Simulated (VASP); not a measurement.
# NaTlS2 (P3m1) in VASP: single point with HSE06

Aim: the single point of NaTlS2 with HSE06.

All numbers are computed with VASP 6.6.1; they aren't measurements. Logs are shortened: lines on timing, memory, paths and dates and some standing lists are left out, and cuts for length are marked.

### Step 1. The cell of the first run

The structure is trigonal, space group P3m1 (No. 156). The conventional cell has a = 4.443 Å, b = 4.443 Å, c = 7.703 Å, α = 90.00°, β = 90.00°, γ = 120.00°. Within 3.6 Å of Na (site symmetry 3m) lie 4 S at 2.72 to 3.31 Å. Tl (site symmetry 3m) has 4 S at 2.43 to 2.78 Å within 3.2 Å. S (site symmetry 3m) has 3 Tl at 2.78 Å and 1 Na at 3.31 Å within 3.7 Å. Within 3.2 Å of S (site symmetry 3m) lie 1 Tl at 2.43 Å and 3 Na at 2.72 Å.

### Step 2. Single point, HSE06 (strain +5.0%)

Input file POSCAR:

```
NaTlS2
1.0
    4.4426791961      0.0000000000      0.0000000000
   -2.2213395981      3.8474730447      0.0000000000
    0.0000000000      0.0000000000      7.7030059370
Na Tl S
1 1 2
Direct
    0.3333333333      0.6666666667     -0.0325652097
    0.6666666667      0.3333333333      0.5351696423
    0.3333333333      0.6666666667      0.3968488856
    0.6666666667      0.3333333333      0.8505466818
```

Input file INCAR.step1:

```
  PREC = Accurate
  ENCUT = 400
  EDIFF = 1E-5
  ISMEAR = -1
  SIGMA = 0.02
  LREAL = False
  LASPH = True
  NELM = 120
  ALGO = Normal
  ISIF = 2
  LWAVE = True
  LCHARG = False
  GGA = PE
  NBANDS = 24
  GGA_COMPAT = False
```

Input file INCAR.step2:

```
  PREC = Accurate
  ENCUT = 400
  EDIFF = 1E-6
  ISMEAR = -1
  SIGMA = 0.02
  LREAL = False
  LASPH = True
  NELM = 120
  ALGO = Normal
  ISIF = 2
  LWAVE = False
  LCHARG = False
  GGA = PE
  LHFCALC = True
  HFSCREEN = 0.2079
  PRECFOCK = Normal
  ISTART = 1
  NBANDS = 24
  GGA_COMPAT = False
```

Input file KPOINTS:

```
Automatic mesh
0
Gamma
  6 6 2
```

Potentials or basis: VASP PAW PBE potentials, release 64 (Na_pv, Tl_d, S).

Command:

```console
> cat potpaw_PBE.64/Na_pv/POTCAR potpaw_PBE.64/Tl_d/POTCAR potpaw_PBE.64/S/POTCAR > POTCAR
> cp INCAR.step1 INCAR
> mpirun -np 1 vasp_std > vasp.out
> cp INCAR.step2 INCAR
> mpirun -np 1 vasp_std > vasp.out
```

OUTCAR:

```text
PREC = Accurate
   ENCUT = 400
   EDIFF = 1E-6
   ISMEAR = -1
   LREAL = False
   LASPH = True
   NELM = 120
   ISIF = 2
   GGA = PE
   LHFCALC = True
   HFSCREEN = 0.2079
   PRECFOCK = Normal
   ISTART = 1

 ion  position               nearest neighbor table
   1  0.333  0.667  0.967-   4 2.72   4 2.72   4 2.72
   2  0.667  0.333  0.535-   4 2.43   3 2.78   3 2.78   3 2.78
   3  0.333  0.667  0.397-   2 2.78   2 2.78   2 2.78
   4  0.667  0.333  0.851-   2 2.43   1 2.72   1 2.72   1 2.72

  LATTYP: Found a hexagonal cell.
 ALAT       =     4.4426791961
 C/A-ratio  =     1.7338649938

  Lattice vectors:

 A1 = (   4.4426791961,   0.0000000000,   0.0000000000)
 A2 = (  -2.2213395981,   3.8474730447,   0.0000000000)
 A3 = (   0.0000000000,   0.0000000000,   7.7030059370)

Analysis of symmetry for initial positions (statically):
=====================================================================
 Subroutine PRICEL returns:
 Original cell was already a primitive cell.

 Routine SETGRP: Setting up the symmetry group for a
 hexagonal supercell.

 Subroutine GETGRP returns: Found  6 space group operations
 (whereof  6 operations were pure point group operations)
 out of a pool of 24 trial point group operations.

The static configuration has the point symmetry C_3v.

Analysis of symmetry for dynamics (positions and initial velocities):
=====================================================================
 Subroutine PRICEL returns:
 Original cell was already a primitive cell.

 Routine SETGRP: Setting up the symmetry group for a
 hexagonal supercell.

 Subroutine GETGRP returns: Found  6 space group operations
 (whereof  6 operations were pure point group operations)
 out of a pool of 24 trial point group operations.

The dynamic configuration has the point symmetry C_3v.

 Subroutine INISYM returns: Found  6 space group operations
 (whereof  6 operations are pure point group operations),
 and found     1 'primitive' translations

----------------------------------------------------------------------------------------

                                     Primitive cell

  volume of cell :     131.6682

[... 84 lines left out ...]
   NSW    =      0    number of steps for IOM
   IBRION =     -1    ionic relax: 0-MD 1-quasi-New 2-CG
   NFREE  =      0    steps in history (QN), initial steepest desc. (CG)
   ISIF   =      2    stress and relaxation
   ISYM   =      3    0-nonsym 1-usesym 2-fastsym
   POTIM  = 0.5000    time-step for ionic-motion
   TEBEG  =    0.0;   TEEND  =   0.0 temperature during run
   PSTRESS=    0.0 pullay stress
   NELECT =      32.0000    total number of electrons
   NUPDOWN=      -1.0000    fix difference up-down
   EMIN   =  10.00;   EMAX   =-10.00  energy-range for DOS
   EFERMI =   0.00;   METHOD = LEGACY
   ISMEAR =    -1;   SIGMA  =   0.02  broadening in eV -4-tet -1-fermi 0-gaus
   EFERMI_NEDOS =   21; number of points for ismear=-14 and -15
   IALGO  =     38    algorithm
   IMIX   =      1    mixing-type and parameters
     AMIX     =   0.40;   BMIX     =  1.00
     AMIX_MAG =   1.60;   BMIX_MAG =  1.00
  volume/ion in A,a.u.               =      32.92       222.14
  Fermi-wavevector in a.u.,A,eV,Ry     =   1.021640  1.930620 14.201058  1.043748
  Thomas-Fermi vector in A             =   2.155276
   LORBIT       =      0    0 simple, 1 ext, 2 COOP (PROOUT), +10 PAW based schemes
   GGA     = PE    functional components
   LHFCALC =     T    Hartree Fock is set to
   PRECFOCK=normal    Normal, Fast or Accurate (Low or Medium for compatibility)
   ENCUT4O =  -1.0   cutoff for four orbital integrals eV
   NKREDX  =     1    reduce k-point grid by
   NKREDY  =     1    reduce k-point grid by
   NKREDZ  =     1    reduce k-point grid by
   AEXX    =    0.2500 exact exchange contribution
   HFSCREEN=    0.2079 screening length (either q_TF or 0.3 A-1)
   HFSCREENC=   0.2079 screening length for correlation (either q_TF or 0.3 A-1)
   ENCUTFOCK=  -1.0 apply spherical cutoff to Coloumb kernel
   IVDW    =     0    specifies the selected vdW correction
   LEPSILON=     F    determine dielectric tensor
   LRPA    =     F    only Hartree local field effects (RPA)
 non-spin polarized calculation
  energy-cutoff  :      400.00
  volume of cell :      131.67
 maximum number of plane-waves:      2431
 NGX is ok and might be reduce to    30
  NGX = 24; NGY = 24; NGZ = 40

 number of electron      32.0000001 magnetization

 Free energy of the ion-electron system (eV)
  ---------------------------------------------------
  ext. energy  EPLUGINS =         0.00000000
  ---------------------------------------------------
  free energy    TOTEN  =       -16.21597842 eV

  energy without entropy =      -16.21597816  energy(sigma->0) =      -16.21597829

 E-fermi :   0.1030     XC(G=0):  -6.1843

 val. band max:       -0.1431230275   @ k =   0.0000   0.0000   0.0000
 cond. band min:       0.3219455760   @ k =   0.0000   0.0000   0.0000
 fundamental gap:      0.4650686036
 Fermi energy:         0.1029540651

 k-point     1 :       0.0000    0.0000    0.0000
  band No.  band energies     occupation
      1     -24.5999      2.00000
      2     -24.5784      2.00000
      3     -24.5784      2.00000
      4     -13.2373      2.00000
      5     -13.0314      2.00000
      6     -12.1480      2.00000
[... 367 lines left out ...]
     23       9.2017      0.00000
     24       9.4847      0.00000

------------------------ aborting loop because EDIFF is reached ----------------------------------------

  FORCE on cell =-STRESS in cart. coord.  units (eV):
  Direction    XX          YY          ZZ          XY          YZ          ZX
  --------------------------------------------------------------------------------------
  -------------------------------------------------------------------------------------
  Total       -2.7171327     -2.7171327     -2.2972549      0.0000000      0.0000000      0.0000000
  in kB      -33.0628781    -33.0628781    -27.9536808      0.0000000      0.0000000      0.0000000
  external PRESSURE =     -31.3598123 kB  Pullay stress =       0.0000000 kB

 VOLUME and BASIS-vectors are now :
 -----------------------------------------------------------------------------
  energy-cutoff  :      400.00
  volume of cell :      131.67
      direct lattice vectors                 reciprocal lattice vectors
     4.442679196  0.000000000  0.000000000     0.225089401  0.129955426  0.000000000
    -2.221339598  3.847473045  0.000000000     0.000000000  0.259910853  0.000000000
     0.000000000  0.000000000  7.703005937     0.000000000  0.000000000  0.129819451

 POSITION                                       TOTAL-FORCE (eV/Angst)
 -----------------------------------------------------------------------------------
     -0.00000      2.56498      7.45216        -0.000000      0.000000     -0.033175
      2.22134      1.28249      4.12241         0.000000      0.000000      0.120750
     -0.00000      2.56498      3.05693         0.000000     -0.000000      0.108256
      2.22134      1.28249      6.55177        -0.000000      0.000000     -0.195830
 -----------------------------------------------------------------------------------
    total drift:                                0.000005     -0.000003     -0.001570

  FREE ENERGIE OF THE ION-ELECTRON SYSTEM (eV)
  ---------------------------------------------------
  free  energy   TOTEN  =       -16.2159784168 eV

  energy  without entropy=      -16.2159781630  energy(sigma->0) =      -16.21597829
```

OSZICAR.step1:

```text
N       E                     dE             d eps       ncg     rms          rms(c)
DAV:   1     0.194968278141E+03    0.19497E+03   -0.13240E+04   672   0.101E+03
DAV:   2     0.286523726072E-01   -0.19494E+03   -0.18393E+03   776   0.261E+02
DAV:   3    -0.144562027592E+02   -0.14485E+02   -0.14302E+02   864   0.701E+01
DAV:   4    -0.147572486554E+02   -0.30105E+00   -0.30092E+00   776   0.119E+01
DAV:   5    -0.147654896048E+02   -0.82409E-02   -0.82407E-02   904   0.190E+00    0.865E+00
DAV:   6    -0.135662881720E+02    0.11992E+01   -0.15055E+00   792   0.933E+00    0.645E+00
DAV:   7    -0.135168263986E+02    0.49462E-01   -0.72934E-01   840   0.487E+00    0.298E+00
DAV:   8    -0.135164670034E+02    0.35940E-03   -0.87264E-02   768   0.246E+00    0.903E-01
DAV:   9    -0.135151617661E+02    0.13052E-02   -0.10604E-02   896   0.774E-01    0.267E-01
DAV:  10    -0.135157104450E+02   -0.54868E-03   -0.36990E-03   792   0.434E-01    0.140E-01
DAV:  11    -0.135170756524E+02   -0.13652E-02   -0.18348E-03   704   0.211E-01    0.447E-02
DAV:  12    -0.135171608108E+02   -0.85158E-04   -0.10136E-04   792   0.695E-02    0.321E-02
DAV:  13    -0.135172025118E+02   -0.41701E-04   -0.59350E-05   632   0.347E-02    0.220E-02
DAV:  14    -0.135172245418E+02   -0.22030E-04   -0.18936E-05   608   0.224E-02    0.146E-02
DAV:  15    -0.135172283447E+02   -0.38030E-05   -0.37133E-06   520   0.119E-02
   1 F= -.13517228E+02 E0= -.13516325E+02  d E =-.180674E-02
```

Run time: 1.5 h. Hardware: 1 thread of Intel Xeon 8259CL, shared host; peak memory 0.36 GiB.

What came out:

| Property | Result |
| --- | --- |
| Free energy | -16.2160 eV |
| Pressure | -3.1 GPa |
| Largest force | 0.196 eV/Å |
| Band gap on the k mesh | 0.47 eV |

Forces on the atoms (eV/Å):
```
Na   0.000  0.000 -0.033
Tl   0.000  0.000  0.121
S    0.000  0.000  0.108
S    0.000  0.000 -0.196
```

Stress tensor (GPa, compression positive):
```
-3.31  0.00  0.00
 0.00 -3.31  0.00
 0.00  0.00 -2.80
```

Levels at points of the mesh, in eV from the valence-band top:
```
           k point  band 12  band 13  band 14  band 15  band 16  band 17  band 18  band 19  band 20  band 21
(0.00, 0.00, 0.00)    -1.12    -1.12    -0.60     0.00     0.00     0.47     5.13     6.33     6.33     7.59
(0.50, 0.00, 0.00)    -2.27    -1.85    -1.41    -1.09    -0.19     2.37     5.24     6.73     7.30     7.45
(0.00, 0.00, 0.50)    -1.13    -1.11    -1.11    -0.01    -0.01     1.00     5.27     6.29     6.29     6.78
(0.50, 0.00, 0.50)    -2.22    -1.83    -1.46    -0.86    -0.23     2.32     4.70     6.49     7.56     7.78
```

Caveat: the cell differs from its parent crystal (strain +5.0%); the cell stands under tension; the PAW data sets were made with another functional, which shifts forces and pressure a little; spin-orbit coupling is left out, which moves the levels of the heavy elements.
